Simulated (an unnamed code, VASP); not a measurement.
## Two plane-wave programs on TiH3Br

```
Ti H Br
1.0
     2.68923    1.55263    3.07270
    -2.68923    1.55263    3.07270
     0.00000   -3.10526    3.07270
Ti H Br
1 3 1
Direct
  0.00000 0.00000 0.00000
  0.50000 0.75143 0.24857
  0.24857 0.50000 0.75143
  0.75143 0.24857 0.50000
  0.50000 0.50000 0.50000
```

Change from the starting cell: species swapped into the NaNO3 type (R32, No. 155).

Alike in both runs: task single point; functional PBE; k mesh 6 × 6 × 6; occupations gaussian, width 0.1 eV; collinear spin.

```csv
,VASP,unnamed code
version,VASP 6.6.1,unnamed code
potentials or method,"VASP PAW PBE potentials, release 64 (Ti_sv, H, Br), cutoff 520 eV","scalar-relativistic, plane waves, PAW"
valence electrons in the cell,22,22
```

```csv
,VASP,unnamed code,unnamed code less VASP
gap on the k mesh at the Fermi level (eV),none,none,-
pressure (GPa),14.7,16.2,+1.49
"traceless stress, the component that is largest in VASP (GPa)",-26.54,-25.30,+1.246
rms of the force components (eV/Å),3.630,3.600,-0.0300
net moment per atom (μB),0.00,0.44,+0.444
size of the moment on the site where the two differ most (μB),0.00,1.42,+1.419
```

The net moments are unlike, so the other rows may belong to different states. Site moments also hang on the region over which each program counts them. Atom by atom the forces differ by 0.030 eV/Å (rms over components). A gap of «none» marks a metal or a gap that the smearing closes.

How long it took:

- unnamed code: 13 s of wall time on 1 thread of an Intel Xeon Platinum 8488C (Sapphire Rapids), started by `dft run input.yaml --threads 1 --pin off --max-ram 2560MiB --backend cpu --events-out ev --progress --plain --runs-dir out`.

Each run was timed once on a host shared with other jobs, which can slow it. A run may also have computed things that aren't shown. The unnamed code was a development build.
